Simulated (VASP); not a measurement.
Runs of VASP 6.6.1 on AgCl. Symmetry: Pm-3m, No. 221, cubic system. Conventional cell: a = 3.396 Å, b = 3.396 Å, c = 3.396 Å, α = 90.00°, β = 90.00°, γ = 90.00°. Ag (site symmetry m-3m) has 8 Cl at 2.94 Å and 6 Ag at 3.40 Å within 3.9 Å. Cl (site symmetry m-3m) has 8 Ag at 2.94 Å and 6 Cl at 3.40 Å within 3.9 Å. 

```csv
level,potentials or basis,cutoff (eV),grid for exact exchange (PRECFOCK),share of exact exchange,screening parameter,gap on the mesh (eV),pressure (GPa)
LDA,"VASP PAW LDA potentials, release 64 (Ag, Cl)",500,-,-,-,(b),-6.0
r2SCAN,"VASP PAW PBE potentials, release 64 (Ag, Cl)",550,-,-,-,1.18,0.1
PBEsol,"VASP PAW PBE potentials, release 64 (Ag, Cl)",500,-,-,-,0.40,-3.0
HSE06,"VASP PAW PBE potentials, release 64 (Ag, Cl)",400,Normal,0.25,0.2079 1/Å,2.01,1.1
PBE,"VASP PAW PBE potentials, release 64 (Ag, Cl)",500,-,-,-,(a),1.7
```

Alike in all rows: task single point; no spin polarisation; cell as given; k mesh 4 × 4 × 4; smearing gaussian 0.01 eV.

Q: Fill in the values left out.

A: (a) 0.57; (b) 0.30.

Caveats: all runs use coarse meshes; the structure was generated, so it needn't be the stable form of AgCl; semilocal functionals underestimate gaps, and a narrow one can read as zero (at least some runs); the PAW data sets were made with another functional, which shifts forces and pressure a little (at least some runs).

A k mesh can miss the band edges, and the runs leave out spin-orbit coupling on Ag.

Wall times with 2 atoms in the input: LDA single point, 6.6 s; PBEsol single point, 7.2 s; PBE single point, 7.3 s; r2SCAN single point, 36 s; HSE06 single point, 5 min. They ran on one MPI rank of AMD EPYC 7R13 (Zen 3). Launch command: `mpirun -np 1 vasp_std > vasp.out`. The times give a sense of scale, and aren't a controlled comparison. The hosts were shared, so the times are rough.
